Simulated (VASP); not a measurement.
Runs of VASP 6.6.1 on HfO2. The structure is that of space group Fm-3m (No. 225), or close to it. The cells are those of the table. 

| cell | gap on the mesh (eV) | pressure (GPa) |
| --- | --- | --- |
| a = 3.581, b = 3.581, c = 3.617 Å, angles 59.7, 59.7, 60.7°, 3 atoms | (b) | -1.4 |
| a = 3.672, b = 3.672, c = 3.617 Å, angles 60.5, 60.5, 59.0°, 3 atoms | (a) | -12.4 |
| a = 3.664 Å, angles 60.0°, 3 atoms | 3.62 | (c) |
| a = 3.593 Å, angles 60.0°, 3 atoms | 3.79 | -1.5 |
| a = 3.641 Å, angles 60.0°, 3 atoms | 3.68 | -10.5 |

Alike in all rows: task single point; level PBE; potentials or basis VASP PAW PBE potentials, release 64 (Hf_pv, O); no spin polarisation; k mesh 10 × 10 × 10; cutoff (eV) 600; smearing fermi-dirac 0.02 eV.

Problem. Estimate the missing entries.

Solution. (a) 3.44; (b) 3.61; (c) -14.4.

Caveats: spin-orbit coupling is left out, which moves the levels of the heavy elements; the cell stands under tension (at least some runs); the stress differs along the axes, from -5 to 5 GPa (at least some runs); the stress differs along the axes, from -21 to -8 GPa (at least some runs).

A k mesh can miss the band edges, and the runs leave out spin-orbit coupling on Hf.

Time and hardware: 5 timed runs behind this (PBE single point; inputs of 3 atoms) took 27 s to 1.8 min of wall time each (median 53 s), on one MPI rank of AMD EPYC (Zen 3) or Intel Xeon 8481C. Launch command: `mpirun -np 1 vasp_std > vasp.out`. The hosts were shared, so the times are rough.
